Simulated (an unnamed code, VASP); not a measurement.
## One calculation of LiSi3N2, two programs

```xyz
6
Lattice="4.4302 0.0000 0.0000 -2.2151 3.8366 0.0000 0.0000 0.0000 4.8794" Properties=species:S:1:pos:R:3 pbc="T T T"
Li    0.0000    2.5578    2.4397
Si    0.0000    0.0000    3.6994
Si    0.0000    0.0000    1.1800
Si    2.2151    1.2789    0.0000
N     0.0000    2.5578    0.6021
N     0.0000    2.5578    4.2773
```

Alike in both runs: functional PBE; k mesh 12 × 12 × 8; occupations gaussian, width 0.1 eV; no spin polarisation.

The unnamed code relaxed the structure, and its values are those at the end. VASP's run is a single point on that final structure, the one shown.

|  | VASP | unnamed code |
| --- | --- | --- |
| version | VASP 6.6.1 | unnamed code |
| potentials or method | VASP PAW PBE potentials, release 64 (Li_sv, Si, N) | scalar-relativistic, plane waves, PAW |
| plane-wave cutoff (eV) | 520 | 420 |
| valence electrons in the cell | 25 | 25 |

```csv
,VASP,unnamed code,unnamed code less VASP
gap on the k mesh at the Fermi level (eV),none,none,-
rms of the force components (eV/Å),0.121,0.000,-0.1205
```

A gap of «none» marks a metal or a gap that the smearing closes. The functional is the same, so the differences come from potentials, cutoffs and numerics.

Noted on VASP's run: the cutoff is under 1.25 times that of the potentials, so the pressure is a little rough; the standard files for N, O and F lose accuracy on very short bonds.

Cost of the runs:

- unnamed code: 5.5 min of wall time on 1 thread of an AMD EPYC (Zen 3), started by `dft run input.yaml --threads 1 --pin off --max-ram 2560MiB --backend cpu --events-out ev --progress --plain --runs-dir out`.

Each run was timed once on a host shared with other jobs, which can slow it. The unnamed code's time covers its whole relaxation, of 9 steps. The unnamed code was a development build.
